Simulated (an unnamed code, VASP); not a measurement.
Rb: VASP beside the unnamed code

```xyz
1
Lattice="-2.8060 2.9901 2.9901 2.8060 -2.6219 2.6219 2.8060 2.6219 -2.6219" Properties=species:S:1:pos:R:3 pbc="T T T"
Rb    0.0000    0.0000    0.0000
```

Change from the starting cell: strain +0.1312 x Voigt [0, 0, 0, 1, 0, 0], atoms carried along.

Alike in both runs: task single point; functional PBEsol; k mesh 12 × 12 × 12; occupations gaussian, width 0.15 eV; no spin polarisation.

```csv
,VASP,unnamed code
version,VASP 6.6.1,unnamed code
potentials or method,"VASP PAW PBE potentials, release 64 (Rb_sv)","scalar-relativistic, plane waves, PAW"
plane-wave cutoff (eV),520,420
valence electrons in the cell,9,9
```

|  | VASP | unnamed code | unnamed code less VASP |
| --- | --- | --- | --- |
| gap on the k mesh at the Fermi level (eV) | none | none | - |
| pressure (GPa) | 0.0 | 0.0 | 0.00 |
| traceless stress, the component that is largest in VASP (GPa) | -0.26 | -0.26 | 0.000 |

VASP's potentials were made for PBE, not for PBEsol. A gap of «none» marks a metal or a gap that the smearing closes.

How long it took:

|  | VASP | unnamed code |
| --- | --- | --- |
| wall time | not given | 12 s |
| run on | 1 core | 1 thread |
| processor | AMD EPYC 9R45 (Zen 5) | Arm Neoverse V1 |
| launch command | `mpirun -np 1 vasp_std > vasp.out` | `dft run input.yaml --threads 1 --pin off --max-ram 2560MiB --backend cpu --events-out ev --progress --plain --runs-dir out` |

Each time is that of a single run on a host shared with other jobs, which can slow it. A time includes anything else that the run computed. The unnamed code was a development build.
